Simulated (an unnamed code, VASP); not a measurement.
## Two plane-wave programs on BaTiO3

File INCAR:

```
ALGO = Normal ; EDIFF = 1E-8
ENCUT = 1000 ; GGA = PE
GGA_COMPAT = F ; ISIF = 2
ISMEAR = 0 ; LASPH = T
LCHARG = F ; LEFG = T
LREAL = F ; LWAVE = F
NBANDS = 28 ; NELM = 120
PREC = Accurate ; SIGMA = 0.01
```

KPOINTS

```
k-points
0
Gamma
  8 8 8
```

POSCAR

```
BaTiO3
1.0
    3.9715402874      0.0000000000      0.0000000000
    0.0000000000      2.8910421960      2.9165474356
    0.0000000000     -2.8910421960      2.9165474356
Ba Ti O
1 1 3
Direct
    0.0000000000      0.0117485423      0.0117485423
    0.5000000000      0.5279831316      0.5279831316
    0.0000000000      0.4873187740      0.4873187740
    0.5000000000      0.4933725716      0.9764569805
    0.5000000000      0.9764569805      0.4933725716
```

Input for the unnamed code:

```yaml
crystal:
  lattice:
    - [3.9715402874, 0.0, 0.0]
    - [0.0, 2.891042196, 2.9165474356]
    - [0.0, -2.891042196, 2.9165474356]
  atoms:
    - { symbol: Ba, position: [0.0, 0.0117485423, 0.0117485423] }
    - { symbol: Ti, position: [0.5, 0.5279831316, 0.5279831316] }
    - { symbol: O, position: [0.0, 0.487318774, 0.487318774] }
    - { symbol: O, position: [0.5, 0.4933725716, 0.9764569805] }
    - { symbol: O, position: [0.5, 0.9764569805, 0.4933725716] }
basis:
  ecutwfc: 420
kpoints:
  mp_grid: { grid: [8, 8, 8] }
hamiltonian:
  xc: pbe
scf:
  occupations: { method: fixed }
output:
  forces: true
  stress: true
  eigenvalues: true
  efg: {}
  polarization: {}
checkpoint:
  read: start.run
  write: ck
  compress: false
  write_wavefunctions: false
  write_every: 100000
```

Alike in both runs: task electric field gradients; functional PBE; k mesh 8 × 8 × 8; no spin polarisation.

|  | VASP | unnamed code |
| --- | --- | --- |
| version | VASP 6.6.1 | unnamed code |
| potentials or method | VASP PAW PBE potentials, release 64 (Ba_sv, Ti_sv, O_h) | scalar-relativistic, plane waves, PAW |
| plane-wave cutoff (eV) | 1000 | 420 |
| occupations | gaussian, width 0.01 eV | fixed |
| valence electrons in the cell | 40 | 40 |

```csv
,VASP,unnamed code,unnamed code less VASP
gap on the k mesh at the Fermi level (eV),2.35,2.39,+0.037
least direct gap on the mesh (eV),2.90,2.91,+0.009
rms of the force components (eV/Å),0.023,0.000,-0.0229
size of Vzz on the site where it differs most (V/Å²),18.8,20.5,+1.70
```

Atom by atom the forces differ by 0.024 eV/Å (rms over components).

Neither program's run includes spin-orbit coupling.

How long it took:

|  | unnamed code | VASP |
| --- | --- | --- |
| wall time | 24 s | not given |
| run on | 4 threads | 1 core |
| processor | AMD EPYC (Zen 3) | Intel Xeon Platinum 8259CL (Skylake/Cascade Lake) |
| launch command | `dft run input.yaml --threads 4 --pin off --max-ram 10240MiB --backend cpu --events-out ev --progress --plain --runs-dir out` | `mpirun -np 1 vasp_std > vasp.out` |

Each time is that of a single run on a shared host, so it is rough. A time includes anything else that the run computed. The unnamed code was a development build.
